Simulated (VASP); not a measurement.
Sc2Ga4S: single point with PBE

Sc2Ga4S:

```
Sc Ga S
1.0
    -3.81565    3.81565    4.80973
     3.81565   -3.81565    4.80973
     3.81565    3.81565   -4.80973
Sc Ga S
2 4 1
Direct
  0.75000 0.25000 0.50000
  0.25000 0.75000 0.50000
  0.50000 0.81089 0.31089
  0.50000 0.18911 0.68911
  0.81089 0.50000 0.31089
  0.18911 0.50000 0.68911
  0.50000 0.50000 0.00000
```

The cell was generated, and may not be a known phase.

```json
{
 "Program": "VASP 6.6.1",
 "Task": "single point",
 "Functional": "PBE",
 "Potentials or basis": "VASP PAW PBE potentials, release 64 (Sc_sv, Ga_d, S)",
 "Cutoff": "520 eV",
 "k mesh": "4 × 4 × 4",
 "Occupations": "gaussian, width 0.2 eV",
 "Spin": "no spin polarisation"
}
```

The pressure is 0.2 GPa. The largest force is 0.015 eV/Å. The band gap on the k mesh is zero (bands 40 and 41 overlap by 0.44 eV).

Forces in eV/Å, atoms in the order of the input:
```
Sc   0.000  0.000  0.000
Sc   0.000  0.000  0.000
Ga   0.015  0.000  0.000
Ga  -0.015  0.000  0.000
Ga   0.000  0.015  0.000
Ga   0.000 -0.015  0.000
S    0.000  0.000  0.000
```

Stress tensor (GPa, compression positive):
```
0.30 0.00 0.00
0.00 0.30 0.00
0.00 0.00 0.01
```

Levels at points of the mesh, in eV from the Fermi level:
```
           k point  band 36  band 37  band 38  band 39  band 40  band 41  band 42  band 43  band 44  band 45
(0.00, 0.00, 0.00)    -1.17    -1.17    -0.53    -0.29    -0.29    -0.15     0.37     0.37     0.59     0.79
(0.50, 0.00, 0.00)    -1.14    -0.95    -0.89    -0.42    -0.25    -0.18     0.38     0.52     0.74     1.08
(0.50, 0.50, 0.00)    -3.35    -1.81    -1.36     0.02     0.22     0.24     0.34     0.69     0.91     1.02
(0.50, 0.50, 0.50)    -1.19    -1.10    -0.17    -0.17    -0.13    -0.13     0.43     0.49     0.53     0.55
```

Run time: 18 min on 1 thread of Oxide Virtual Turin-like Processor, on a shared host, peak memory 0.45 GiB.
